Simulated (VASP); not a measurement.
# Al (Fm-3m) in VASP: single point with HSE06

Aim: the single point of Al with HSE06.

Program: VASP 6.6.1. These are calculated values, not measurements. Logs are shortened: lines on timing, memory, paths and dates and some standing lists are left out, and cuts for length are marked.

## (1) The cell of the first run

The structure is cubic, space group Fm-3m (No. 225). Conventional cell: a = 4.050 Å, b = 4.050 Å, c = 4.050 Å, α = 90.00°, β = 90.00°, γ = 90.00°. Al (site symmetry m-3m) has 12 Al at 2.86 Å within 3.8 Å.

## (2) Single point, HSE06

POSCAR

```
Al
1.0
    0.0000000000      2.0250000000      2.0250000000
    2.0250000000      0.0000000000      2.0250000000
    2.0250000000      2.0250000000      0.0000000000
Al
1
Direct
    0.0000000000      0.0000000000      0.0000000000
```

INCAR.step1

```
SYSTEM = Al
PREC = Accurate
ENCUT = 400
EDIFF = 1E-5
ISMEAR = -5
SIGMA = 0.05
LREAL = .FALSE.
LASPH = .TRUE.
NELM = 120
ALGO = Normal
ISIF = 2
LWAVE = .TRUE.
NBANDS = 8
GGA = PE
GGA_COMPAT = .FALSE.
```

INCAR.step2

```
SYSTEM = Al
PREC = Accurate
ENCUT = 400
EDIFF = 1E-6
ISMEAR = -5
SIGMA = 0.05
LREAL = .FALSE.
LASPH = .TRUE.
NELM = 120
ALGO = Normal
ISIF = 2
LWAVE = .FALSE.
LCHARG = .TRUE.
GGA = PE
LHFCALC = .TRUE.
HFSCREEN = 0.2079
PRECFOCK = Normal
LELF = .TRUE.
LVHAR = .TRUE.
NBANDS = 8
ISTART = 1
GGA_COMPAT = .FALSE.
```

KPOINTS

```
Automatic mesh
0
G
  6 6 6
  0 0 0
```

Potentials or basis: VASP PAW PBE potentials, release 64 (Al).

Started as:

```bash
cat potpaw_PBE.64/Al/POTCAR > POTCAR
cp INCAR.step1 INCAR
mpirun -np 1 vasp_std > vasp.out
cp INCAR.step2 INCAR
mpirun -np 1 vasp_std > vasp.out
```

OUTCAR:

```text
SYSTEM = Al
   PREC = Accurate
   ENCUT = 400
   EDIFF = 1E-6
   ISMEAR = -5
   LREAL = .FALSE.
   LASPH = .TRUE.
   NELM = 120
   ISIF = 2
   GGA = PE
   LHFCALC = .TRUE.
   HFSCREEN = 0.2079
   PRECFOCK = Normal
   ISTART = 1

 ion  position               nearest neighbor table
   1  0.000  0.000  0.000-

  LATTYP: Found a face centered cubic cell.
 ALAT       =     4.0500000000

  Lattice vectors:

 A1 = (   0.0000000000,   2.0250000000,   2.0250000000)
 A2 = (   2.0250000000,   0.0000000000,   2.0250000000)
 A3 = (   2.0250000000,   2.0250000000,   0.0000000000)

Analysis of symmetry for initial positions (statically):
=====================================================================
 Subroutine PRICEL returns:
 Original cell was already a primitive cell.

 Routine SETGRP: Setting up the symmetry group for a
 face centered cubic supercell.

 Subroutine GETGRP returns: Found 48 space group operations
 (whereof 48 operations were pure point group operations)
 out of a pool of 48 trial point group operations.

The static configuration has the point symmetry O_h .

Analysis of symmetry for dynamics (positions and initial velocities):
=====================================================================
 Subroutine PRICEL returns:
 Original cell was already a primitive cell.

 Routine SETGRP: Setting up the symmetry group for a
 face centered cubic supercell.

 Subroutine GETGRP returns: Found 48 space group operations
 (whereof 48 operations were pure point group operations)
 out of a pool of 48 trial point group operations.

The dynamic configuration has the point symmetry O_h .

 Subroutine INISYM returns: Found 48 space group operations
 (whereof 48 operations are pure point group operations),
 and found     1 'primitive' translations

----------------------------------------------------------------------------------------

                                     Primitive cell

  volume of cell :      16.6075

  direct lattice vectors                    reciprocal lattice vectors
     0.000000000  2.025000000  2.025000000    -0.246913580  0.246913580  0.246913580
     2.025000000  0.000000000  2.025000000     0.246913580 -0.246913580  0.246913580
     2.025000000  2.025000000  0.000000000     0.246913580  0.246913580 -0.246913580

  length of vectors
     2.863782464  2.863782464  2.863782464     0.427666866  0.427666866  0.427666866

  position of ions in fractional coordinates (direct lattice)
     0.000000000  0.000000000  0.000000000

  ion indices of the primitive-cell ions
   primitive index   ion index
                 1           1

----------------------------------------------------------------------------------------

 KPOINTS: Automatic mesh

Automatic generation of k-mesh.
 Grid dimensions read from file:
 generate k-points for:    6    6    6

 Generating k-lattice:

  Cartesian coordinates                     Fractional coordinates (reciprocal lattice)
    -0.041152263  0.041152263  0.041152263     0.166666667  0.000000000  0.000000000
     0.041152263 -0.041152263  0.041152263     0.000000000  0.166666667  0.000000000
     0.041152263  0.041152263 -0.041152263     0.000000000  0.000000000  0.166666667

  Length of vectors
     0.071277811  0.071277811  0.071277811

  Shift w.r.t. Gamma in fractional coordinates (k-lattice)
     0.000000000  0.000000000  0.000000000

 TETIRR: Found     35 inequivalent tetrahedra from     1296

 Subroutine IBZKPT returns following result:
 ===========================================

 Found     16 irreducible k-points:

 Following reciprocal coordinates:
            Coordinates               Weight
  0.000000  0.000000  0.000000      1.000000
  0.166667  0.000000  0.000000      8.000000
  0.333333  0.000000  0.000000      8.000000
  0.500000  0.000000  0.000000      4.000000
  0.166667  0.166667  0.000000      6.000000
  0.333333  0.166667  0.000000     24.000000
[... 8 lines left out ...]
 -0.333333  0.333333  0.166667     24.000000
 -0.333333  0.500000  0.166667     12.000000
   k-points           NKPTS =     16   k-points in BZ     NKDIM =    216   number of bands    NBANDS=      8
   number of dos      NEDOS =    301   number of ions     NIONS =      1
   total plane-waves  NPLWV =   8000
   dimension x,y,z NGX =    20 NGY =   20 NGZ =   20
   dimension x,y,z NGXF=    40 NGYF=   40 NGZF=   40
   ions per type =               1
   NGX,Y,Z   is equivalent  to a cutoff of  11.61, 11.61, 11.61 a.u.
   NGXF,Y,Z  is equivalent  to a cutoff of  23.22, 23.22, 23.22 a.u.
 SYSTEM =  Al
   PREC   = accura    normal or accurate (medium, high low for compatibility)
   ISTART =      1    job   : 0-new  1-cont  2-samecut
   ICHARG =      0    charge: 1-file 2-atom 10-const
   ISPIN  =      1    spin polarized calculation?
   LNONCOLLINEAR =      F non collinear calculations
   LSORBIT =      F    spin-orbit coupling
   LASPH  =      T    aspherical Exc in radial PAW
   ENCUT  =  400.0 eV  29.40 Ry    5.42 a.u.   4.67  4.67  4.67*2*pi/ulx,y,z
   NELM   =    120;   NELMIN=  2; NELMDL=  0     # of ELM steps
   EDIFF  = 0.1E-05   stopping-criterion for ELM
   LREAL  =      F    real-space projection
   EDIFFG = 0.1E-04   stopping-criterion for IOM
   NSW    =      0    number of steps for IOM
   IBRION =     -1    ionic relax: 0-MD 1-quasi-New 2-CG
   NFREE  =      0    steps in history (QN), initial steepest desc. (CG)
   ISIF   =      2    stress and relaxation
   ISYM   =      3    0-nonsym 1-usesym 2-fastsym
   POTIM  = 0.5000    time-step for ionic-motion
   TEBEG  =    0.0;   TEEND  =   0.0 temperature during run
   PSTRESS=    0.0 pullay stress
   NELECT =       3.0000    total number of electrons
   NUPDOWN=      -1.0000    fix difference up-down
   EMIN   =  10.00;   EMAX   =-10.00  energy-range for DOS
   EFERMI =   0.00;   METHOD = LEGACY
   ISMEAR =    -5;   SIGMA  =   0.05  broadening in eV -4-tet -1-fermi 0-gaus
   EFERMI_NEDOS =   21; number of points for ismear=-14 and -15
   IALGO  =     38    algorithm
   IMIX   =      1    mixing-type and parameters
     AMIX     =   0.40;   BMIX     =  1.00
     AMIX_MAG =   1.60;   BMIX_MAG =  1.00
  volume/ion in A,a.u.               =      16.61       112.07
  Fermi-wavevector in a.u.,A,eV,Ry     =   0.925437  1.748822 11.652489  0.856434
  Thomas-Fermi vector in A             =   2.051291
   LORBIT       =      0    0 simple, 1 ext, 2 COOP (PROOUT), +10 PAW based schemes
   GGA     = PE    functional components
   LHFCALC =     T    Hartree Fock is set to
   PRECFOCK=normal    Normal, Fast or Accurate (Low or Medium for compatibility)
   ENCUT4O =  -1.0   cutoff for four orbital integrals eV
   NKREDX  =     1    reduce k-point grid by
   NKREDY  =     1    reduce k-point grid by
   NKREDZ  =     1    reduce k-point grid by
   AEXX    =    0.2500 exact exchange contribution
   HFSCREEN=    0.2079 screening length (either q_TF or 0.3 A-1)
   HFSCREENC=   0.2079 screening length for correlation (either q_TF or 0.3 A-1)
   ENCUTFOCK=  -1.0 apply spherical cutoff to Coloumb kernel
   IVDW    =     0    specifies the selected vdW correction
   LEPSILON=     F    determine dielectric tensor
   LRPA    =     F    only Hartree local field effects (RPA)
 non-spin polarized calculation
 Fermi weights with tetrahedron method with Bloechl corrections
  energy-cutoff  :      400.00
  volume of cell :       16.61
 maximum number of plane-waves:       310
 NGX is ok and might be reduce to    20

 number of electron       3.0000000 magnetization

 Free energy of the ion-electron system (eV)
  ---------------------------------------------------
  ext. energy  EPLUGINS =         0.00000000
  ---------------------------------------------------
  free energy    TOTEN  =        -4.14033483 eV

  energy without entropy =       -4.14033483  energy(sigma->0) =       -4.14033483

 E-fermi :   8.0883     XC(G=0):  -8.3946

 val. band max:        7.2877716531   @ k =  -0.3333   0.5000   0.1667
 cond. band min:       8.4608494506   @ k =  -0.3333   0.3333   0.0000
 fundamental gap:      1.1730777975
 Fermi energy:         8.0883306592

 k-point     1 :       0.0000    0.0000    0.0000
  band No.  band energies     occupation
      1      -4.7237      2.00000
      2      21.5896      0.00000
      3      21.5896      0.00000
      4      21.5896      0.00000
      5      23.0553      0.00000
      6      23.0553      0.00000
      7      23.0553      0.00000
      8      25.3118      0.00000

 k-point     2 :       0.1667    0.0000    0.0000
  band No.  band energies     occupation
      1      -3.8825      2.00000
      2      15.2524      0.00000
      3      20.2339      0.00000
      4      20.2339      0.00000
      5      23.4878      0.00000
      6      25.0988      0.00000
      7      25.0988      0.00000
      8      26.3308      0.00000

 k-point     3 :       0.3333    0.0000    0.0000
  band No.  band energies     occupation
      1      -1.3679      2.00000
      2       8.5037      0.72064
      3      19.6192      0.00000
      4      19.6192      0.00000
      5      22.3227      0.00000
      6      22.3228      0.00000
      7      23.2034      0.00000
      8      26.2726      0.00000

 k-point     4 :       0.5000    0.0000    0.0000
  band No.  band energies     occupation
      1       2.6822      2.00000
      2       2.9290      2.02542
      3      20.2713      0.00000
      4      20.2713      0.00000
      5      20.3592      0.00000
      6      20.3592      0.00000
      7      23.9118      0.00000
      8      24.2877      0.00000

 k-point     5 :       0.1667    0.1667    0.0000
  band No.  band energies     occupation
      1      -3.6023      2.00000
      2      17.7800      0.00000
      3      17.7800      0.00000
      4      17.9225      0.00000
      5      21.1592      0.00000
      6      21.3635      0.00000
      7      28.2527      0.00000
      8      28.2527      0.00000
[... 89 lines left out ...]
 k-point    14 :       0.5000    0.3333    0.1667
  band No.  band energies     occupation
      1       0.8560      2.00000
      2       9.8428      0.34170
      3      11.5048      0.00000
      4      13.8981      0.00000
      5      21.7370      0.00000
      6      23.4126      0.00000
      7      25.4716      0.00000
      8      32.3353      0.00000

 k-point    15 :      -0.3333    0.3333    0.1667
  band No.  band energies     occupation
      1       4.8167      2.00000
      2       5.1205      2.16550
      3      11.3137      0.00000
      4      11.9525      0.00000
      5      22.9610      0.00000
      6      23.4921      0.00000
      7      28.0569      0.00000
      8      29.2346      0.00000

 k-point    16 :      -0.3333    0.5000    0.1667
  band No.  band energies     occupation
      1       5.6023      2.00000
      2       7.2878      1.72374
      3       8.8103      0.00000
      4      10.6178      0.00000
      5      20.8124      0.00000
      6      22.7054      0.00000
      7      29.1876      0.00000
      8      30.2721      0.00000

------------------------ aborting loop because EDIFF is reached ----------------------------------------

  FORCE on cell =-STRESS in cart. coord.  units (eV):
  Direction    XX          YY          ZZ          XY          YZ          ZX
  --------------------------------------------------------------------------------------
  -------------------------------------------------------------------------------------
  Total       -0.2143949     -0.2143949     -0.2143949      0.0000000      0.0000000      0.0000000
  in kB      -20.6833065    -20.6833065    -20.6833065      0.0000000      0.0000000      0.0000000
  external PRESSURE =     -20.6833065 kB  Pullay stress =       0.0000000 kB

 VOLUME and BASIS-vectors are now :
 -----------------------------------------------------------------------------
  energy-cutoff  :      400.00
  volume of cell :       16.61
      direct lattice vectors                 reciprocal lattice vectors
     0.000000000  2.025000000  2.025000000    -0.246913580  0.246913580  0.246913580
     2.025000000  0.000000000  2.025000000     0.246913580 -0.246913580  0.246913580
     2.025000000  2.025000000  0.000000000     0.246913580  0.246913580 -0.246913580

 POSITION                                       TOTAL-FORCE (eV/Angst)
 -----------------------------------------------------------------------------------
      0.00000      0.00000      0.00000        -0.000000      0.000000     -0.000000
 -----------------------------------------------------------------------------------
    total drift:                                0.000217      0.000249      0.000242

  FREE ENERGIE OF THE ION-ELECTRON SYSTEM (eV)
  ---------------------------------------------------
  free  energy   TOTEN  =        -4.1403348347 eV

  energy  without entropy=       -4.1403348347  energy(sigma->0) =       -4.14033483
```

Run time: 2.1 min. Hardware: 1 thread of Intel Xeon 8481C, shared host; peak memory 0.22 GiB.

What came out:

```
Free energy            : -4.1403 eV
Pressure               : -2.1 GPa
Band gap on the k mesh : zero (an odd number of electrons rules out a gap without spin polarisation)
```

Levels at points of the mesh, in eV from the Fermi level:
| k point | band 1 | band 2 | band 3 | band 4 | band 5 | band 6 |
| --- | --- | --- | --- | --- | --- | --- |
| (0.00, 0.00, 0.00) | -12.81 | 13.50 | 13.50 | 13.50 | 14.97 | 14.97 |
| (0.50, 0.00, 0.00) | -5.41 | -5.16 | 12.18 | 12.18 | 12.27 | 12.27 |
| (0.50, 0.50, 0.00) | -3.55 | -1.87 | 5.69 | 6.05 | 6.05 | 9.70 |

Caveat: the k points lie up to 0.45 Å⁻¹ apart, too coarse for converged energies and pressures of a metal; the PAW data sets were made with another functional, which shifts forces and pressure a little; tetrahedron occupations give inexact forces and stress in metals.

The gap in the log of VASP goes by the Fermi energy; the results here count the filled bands.